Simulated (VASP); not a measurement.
# InH2N in VASP: single point with PBE+D3(BJ)

Aim: the single point of InH2N with PBE+D3(BJ).

All numbers are computed with VASP 6.6.1; they aren't measurements. Logs are shortened: lines on timing, memory, paths and dates and some standing lists are left out, and cuts for length are marked.

### 1 The cell of the first run

The cell holds a slab with vacuum, 4 atoms: a = 3.541 Å, b = 3.541 Å, c = 20.460 Å, α = 90.00°, β = 90.00°, γ = 120.00°.

### 2 Single point, PBE+D3(BJ)

Contents of INCAR:

```
SYSTEM = InH2N
PREC     = Accurate       ! precision mode
ENCUT    = 520            ! plane-wave cutoff, eV
EDIFF    = 1E-6           ! SCF threshold, eV
ISMEAR   = 0              ! smearing method
SIGMA    = 0.05           ! smearing width, eV
LREAL    = .FALSE.        ! projectors in reciprocal space
LASPH    = .TRUE.         ! aspherical terms in the spheres
NELM     = 120            ! most SCF steps
ALGO     = Normal         ! electronic algorithm
ISIF     = 2              ! what is computed and relaxed
LWAVE    = .FALSE.        ! write WAVECAR
LCHARG   = .FALSE.        ! write CHGCAR
LDIPOL   = .TRUE.       
IDIPOL   = 3            
DIPOL    = 0.5 0.5 0.491
GGA      = PE             ! functional
IVDW     = 12             ! dispersion correction
NBANDS   = 18             ! bands
GGA_COMPAT= .FALSE.      
NELMDL   = -8
```

Contents of KPOINTS:

```
regular mesh
0
G
  12 12 1
  0 0 0
```

Contents of POSCAR:

```
InH2N
1.0
    3.5407223633      0.0000000000      0.0000000000
   -1.7703611817      3.0663555144      0.0000000000
    0.0000000000      0.0000000000     20.4600000920
In N H
1 1 2
Direct
    0.3333333333      0.6666666667      0.5022063276
    0.6666666667      0.3333333333      0.4633354652
    0.3333333333      0.6666666667      0.5864871843
    0.6666666667      0.3333333333      0.4132691647
```

Potentials or basis: VASP PAW PBE potentials, release 64 (In_d, N, H).

Run with:

```
cat potpaw_PBE.64/In_d/POTCAR potpaw_PBE.64/N/POTCAR potpaw_PBE.64/H/POTCAR > POTCAR
mpirun -np 1 vasp_std > vasp.out
```

OUTCAR:

```text
SYSTEM = InH2N
   PREC = Accurate
   ENCUT = 520
   EDIFF = 1E-6
   ISMEAR = 0
   LREAL = .FALSE.
   LASPH = .TRUE.
   NELM = 120
   ISIF = 2
   GGA = PE
   IVDW = 12
   NELMDL = -8
 IVDW          = 12

 ion  position               nearest neighbor table
   1  0.333  0.667  0.502-   3 1.72   2 2.19   2 2.19   2 2.19
   2  0.667  0.333  0.463-   4 1.02   1 2.19   1 2.19   1 2.19
   3  0.333  0.667  0.586-   1 1.72
   4  0.667  0.333  0.413-   2 1.02

  LATTYP: Found a hexagonal cell.
 ALAT       =     3.5407223633
 C/A-ratio  =     5.7784819008

  Lattice vectors:

 A1 = (   3.5407223633,   0.0000000000,   0.0000000000)
 A2 = (  -1.7703611817,   3.0663555144,   0.0000000000)
 A3 = (   0.0000000000,   0.0000000000,  20.4600000920)

Analysis of symmetry for initial positions (statically):
=====================================================================
 Subroutine PRICEL returns:
 Original cell was already a primitive cell.

 Routine SETGRP: Setting up the symmetry group for a
 hexagonal supercell.

 Subroutine GETGRP returns: Found  6 space group operations
 (whereof  6 operations were pure point group operations)
 out of a pool of 24 trial point group operations.

The static configuration has the point symmetry C_3v.

Analysis of symmetry for dynamics (positions and initial velocities):
=====================================================================
 Subroutine PRICEL returns:
 Original cell was already a primitive cell.

 Routine SETGRP: Setting up the symmetry group for a
 hexagonal supercell.

 Subroutine GETGRP returns: Found  6 space group operations
 (whereof  6 operations were pure point group operations)
 out of a pool of 24 trial point group operations.

The dynamic configuration has the point symmetry C_3v.

 Subroutine INISYM returns: Found  6 space group operations
 (whereof  6 operations are pure point group operations),
 and found     1 'primitive' translations

----------------------------------------------------------------------------------------

                                     Primitive cell

  volume of cell :     222.1365

  direct lattice vectors                    reciprocal lattice vectors
     3.540722363  0.000000000  0.000000000     0.282428244  0.163060023  0.000000000
    -1.770361182  3.066355514  0.000000000     0.000000000  0.326120046  0.000000000
     0.000000000  0.000000000 20.460000092     0.000000000  0.000000000  0.048875855
[... 88 lines left out ...]
   ISIF   =      2    stress and relaxation
   ISYM   =      2    0-nonsym 1-usesym 2-fastsym
   POTIM  = 0.5000    time-step for ionic-motion
   TEBEG  =    0.0;   TEEND  =   0.0 temperature during run
   PSTRESS=    0.0 pullay stress
   NELECT =      20.0000    total number of electrons
   NUPDOWN=      -1.0000    fix difference up-down
   EMIN   =  10.00;   EMAX   =-10.00  energy-range for DOS
   EFERMI =   0.00;   METHOD = LEGACY
   ISMEAR =     0;   SIGMA  =   0.05  broadening in eV -4-tet -1-fermi 0-gaus
   EFERMI_NEDOS =   21; number of points for ismear=-14 and -15
   IALGO  =     38    algorithm
   IMIX   =      4    mixing-type and parameters
     AMIX     =   0.40;   BMIX     =  1.00
     AMIX_MAG =   1.60;   BMIX_MAG =  1.00
  volume/ion in A,a.u.               =      55.53       374.76
  Fermi-wavevector in a.u.,A,eV,Ry     =   0.733744  1.386576  7.325117  0.538381
  Thomas-Fermi vector in A             =   1.826528
   LORBIT       =      0    0 simple, 1 ext, 2 COOP (PROOUT), +10 PAW based schemes
   GGA     = PE    functional components
   LHFCALC =     F    Hartree Fock is set to
   AEXX    =    0.0000 exact exchange contribution
   IVDW    =    12    specifies the selected vdW correction
   LEPSILON=     F    determine dielectric tensor
   LRPA    =     F    only Hartree local field effects (RPA)
 non-spin polarized calculation
 Gauss-broadening in eV      SIGMA  =   0.05
  energy-cutoff  :      520.00
  volume of cell :      222.14
 maximum number of plane-waves:      6077
 NGX is ok and might be reduce to    28
   NGX = 13   NGY = 13   NGZ = 77

 number of electron      20.0000004 magnetization

 dipolmoment           0.000000      0.000000      0.163309 electrons x Angstroem

 Free energy of the ion-electron system (eV)
  ---------------------------------------------------
  ext. energy  EPLUGINS =         0.00000000
  ---------------------------------------------------
  free energy    TOTEN  =       -17.58066424 eV

  energy without entropy =      -17.58066424  energy(sigma->0) =      -17.58066424

 E-fermi :  -3.6482     XC(G=0):  -2.5505

 val. band max:       -3.9065143360   @ k =   0.0000   0.0000   0.0000
 cond. band min:      -1.6208022512   @ k =   0.0000   0.0000   0.0000
 fundamental gap:      2.2857120849
 Fermi energy:        -3.6482345056

 k-point     1 :       0.0000    0.0000    0.0000
  band No.  band energies     occupation
      1     -18.4806      2.00000
      2     -16.5299      2.00000
      3     -16.5299      2.00000
      4     -16.4353      2.00000
      5     -16.2326      2.00000
      6     -16.2326      2.00000
[... 376 lines left out ...]
      5     -16.2870      2.00000
      6     -15.3475      2.00000
[... 10 lines left out ...]
     17       5.9622      0.00000
     18       6.1339      0.00000

------------------------ aborting loop because EDIFF is reached ----------------------------------------

 vacuum level on the upper side and lower side of the slab       (xc-potential included)         1.162        -1.478

 Edisp (eV)   -0.29162

 E8    (eV) :    -0.1188

  FORCE on cell =-STRESS in cart. coord.  units (eV):
  Direction    XX          YY          ZZ          XY          YZ          ZX
  --------------------------------------------------------------------------------------
  -------------------------------------------------------------------------------------
  Total       0.04463     0.04463     0.02538    -0.00000     0.00000     0.00000
  in kB       0.32188     0.32188     0.18306    -0.00000     0.00000     0.00000
  external pressure =        0.28 kB  Pullay stress =        0.00 kB

 VOLUME and BASIS-vectors are now :
 -----------------------------------------------------------------------------
  energy-cutoff  :      520.00
  volume of cell :      222.14
      direct lattice vectors                 reciprocal lattice vectors
     3.540722363  0.000000000  0.000000000     0.282428244  0.163060023  0.000000000
    -1.770361182  3.066355514  0.000000000     0.000000000  0.326120046  0.000000000
     0.000000000  0.000000000 20.460000092     0.000000000  0.000000000  0.048875855

 POSITION                                       TOTAL-FORCE (eV/Angst)
 -----------------------------------------------------------------------------------
     -0.00000      2.04424     10.27514        -0.000000      0.000000      0.065895
      1.77036      1.02212      9.47984         0.000000     -0.000000     -0.013733
     -0.00000      2.04424     11.99953         0.000000     -0.000000     -0.012665
      1.77036      1.02212      8.45549         0.000000     -0.000000     -0.039497
 -----------------------------------------------------------------------------------
    total drift:                                0.000001     -0.000000     -0.000551

  FREE ENERGIE OF THE ION-ELECTRON SYSTEM (eV)
  ---------------------------------------------------
  free  energy   TOTEN  =       -17.8722793125 eV

  energy  without entropy=      -17.8722793125  energy(sigma->0) =      -17.87227931

 vacuum level on the upper side and lower side of the slab         3.007         0.299
```

stdout:

```text
POSCAR found type information on POSCAR InN H
 POSCAR found :  3 types and       4 ions
 scaLAPACK will be used
 LDA part: xc-table for (Slater+PW92), standard interpolation
 POSCAR, INCAR and KPOINTS ok, starting setup
 FFT: planning ... GRIDC
 FFT: planning ... GRID_SOFT
 FFT: planning ... GRID
 WAVECAR not read
 entering main loop
```

Run time: 1.7 min. Hardware: 1 thread of Intel Xeon 8481C, shared host; peak memory 0.4 GiB.

Results:

- Free energy: -17.8723 eV
- Largest force: 0.066 eV/Å
- Band gap on the k mesh: 2.29 eV
- Dispersion energy per atom: -0.073 eV

Forces on the atoms (eV/Å):
```
In   0.000  0.000  0.066
N    0.000  0.000 -0.014
H    0.000  0.000 -0.013
H    0.000  0.000 -0.039
```

Caveat: spin-orbit coupling is left out, which moves the levels of the heavy elements.
